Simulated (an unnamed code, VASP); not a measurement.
Ba: VASP beside the unnamed code

```
Ba
1.0
    -2.50000    2.50000    2.42500
     2.50000   -2.50000    2.42500
     2.50000    2.50000   -2.42500
Ba
1
Direct
  0.00000 0.00000 0.00000
```

Change from the starting cell: strain +0.000 along x and y, -0.030 along z, atoms carried along.

Alike in both runs: task single point; functional PBE; k mesh 14 × 14 × 14; occupations gaussian, width 0.15 eV; no spin polarisation.

|  | VASP | unnamed code |
| --- | --- | --- |
| version | VASP 6.6.1 | unnamed code |
| potentials or method | VASP PAW PBE potentials, release 64 (Ba_sv) | scalar-relativistic, plane waves, PAW |
| plane-wave cutoff (eV) | 520 | 420 |
| valence electrons in the cell | 10 | 10 |

```tsv
	VASP	unnamed code	unnamed code less VASP
gap on the k mesh at the Fermi level (eV)	none	none	-
pressure (GPa)	0.5	0.4	-0.06
traceless stress, the component that is largest in VASP (GPa)	0.12	0.11	-0.002
```

A gap of «none» marks a metal or a gap that the smearing closes. With one functional, cell and mesh, what is left measures potentials, basis and numerics.

Spin-orbit coupling is off throughout.

Run times:

- unnamed code: 6.6 s of wall time on 1 thread of a virtual AMD Turin (Zen 5), started by `dft run input.yaml --threads 1 --pin off --max-ram 2560MiB --backend cpu --events-out ev --progress --plain --runs-dir out`.

Each run was timed once on a shared host, so it is rough. A time includes anything else that the run computed. The unnamed code was a development build. These times show the scale of the cost.
